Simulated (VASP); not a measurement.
A run of VASP 6.6.1 is set up as follows.

The input INCAR:

```
  PREC = Accurate
  ENCUT = 520
  EDIFF = 1E-6
  ISMEAR = 0
  SIGMA = 0.1
  LREAL = Auto
  LASPH = T
  NELM = 60
  ALGO = Fast
  ISIF = 2
  LWAVE = F
  LCHARG = F
  GGA = PE
  ISYM = 0
  NBANDS = 109
```

File KPOINTS:

```
Automatic mesh
0
Gamma
  2 2 2
  0.5 0.5 0.5
```

POSCAR

```
Zn7Cu
1.0
    6.3587781179     -0.2352399202     -0.2327218239
   -0.2352399202      5.9248984802     -0.0099352927
   -0.2327218239     -0.0099352927      6.1225596564
Cu Zn
2 14
Direct
    0.9534821606      0.5183470876      0.5393534879
    0.7046723601      0.7612336121      0.7886281408
    1.0385961477     -0.0073783146      0.9665399609
    0.4637308960      1.0047013703      0.0332171413
    0.0296741494      0.5085570335      0.9550957241
    0.9606575507     -0.0125269924      0.5401725983
    0.2027577261      0.2701731452      0.2895165508
    0.4681044082      0.4997463249      0.0331223232
    0.5383509943     -0.0064572466      0.4636775686
    0.7944144983      0.2443876622      0.2193601808
    0.2115494739      0.7472782424      0.2865226824
    0.2781215010      0.2541839256      0.7131919705
    0.5502472385      0.4930714350      0.4670636996
    0.7909442263      0.7424624769      0.2091014490
    0.7188495778      0.2482687823      0.7827981510
    0.2941823194      0.7371760442      0.7107086950
```

Potentials or basis: VASP PAW PBE potentials, release 64 (Cu, Zn).

Command:

```bash
$ cat potpaw_PBE.64/Cu/POTCAR potpaw_PBE.64/Zn/POTCAR > POTCAR
$ mpirun -np 1 vasp_std > vasp.out
```

(1) What does it give for the pressure?

(2) Estimate the largest force.

Answers

(1) 0.3 GPa.

(2) 0.032 eV/Å.

Caveat: the k points lie up to 0.53 Å⁻¹ apart, too coarse for converged energies and pressures of a metal.

The PBE single point behind this (16 atoms in its input) needed 5.6 min of wall time on one MPI rank of Intel Xeon Platinum 8259CL (Skylake/Cascade Lake). The host was shared, so the time is rough.
